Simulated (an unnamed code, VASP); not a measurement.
# B3Pd in VASP and in the unnamed code

```
CELL_PARAMETERS angstrom
4.18026 0.00000 0.00000
0.00000 4.18026 0.00000
0.00000 0.00000 4.50479
ATOMIC_POSITIONS crystal
B 0.75003 0.25003 0.00000
B 0.24997 0.74997 0.00000
B 0.25003 0.24997 0.00000
B 0.74997 0.75003 0.00000
B 0.50000 0.50000 0.50000
B 0.00000 0.00000 0.50000
Pd 0.00000 0.50000 0.50000
Pd 0.50000 0.00000 0.50000
```

Change from the starting cell: species swapped into the AlPt3 type (P4/mbm, No. 127).

Alike in both runs: functional PBE; k mesh 4 × 4 × 5; occupations gaussian, width 0.2 eV; no spin polarisation.

The unnamed code relaxed the structure, and its values are those at the end. VASP's run is a single point on that final structure, the one shown.

|  | VASP | unnamed code |
| --- | --- | --- |
| version | VASP 6.6.1 | unnamed code |
| potentials or method | VASP PAW PBE potentials, release 64 (B, Pd) | scalar-relativistic, plane waves, PAW |
| plane-wave cutoff (eV) | 500 | 420 |
| valence electrons in the cell | 38 | 54 |

The unnamed code gave:

```
gap on the k mesh at the Fermi level (eV) : none
pressure (GPa)                            : 0.2
```

Q: Which values does VASP return?

A: gap on the k mesh at the Fermi level (eV): none; pressure (GPa): 0.3.

A gap of «none» marks a metal or a gap that the smearing closes. VASP's potentials hold 38 valence electrons a cell and the unnamed code's 54, so a difference there can come from the potentials and not from the codes.

The k mesh is coarse, so the values compare programs but aren't converged.

Cost of the runs:

|  | VASP | unnamed code |
| --- | --- | --- |
| wall time | not given | 49 s |
| run on | 1 core | 1 thread |
| processor | Intel Xeon 8259CL | Arm Neoverse V2 |
| launch command | `mpirun -np 1 vasp_std > vasp.out` | `dft run input.yaml --threads 1 --pin off --max-ram 2560MiB --backend cpu --events-out ev --progress --plain --runs-dir out` |

Each time is that of a single run on a host shared with other jobs, which can slow it. The unnamed code's time covers its whole relaxation, of 17 steps. The unnamed code was a development build.
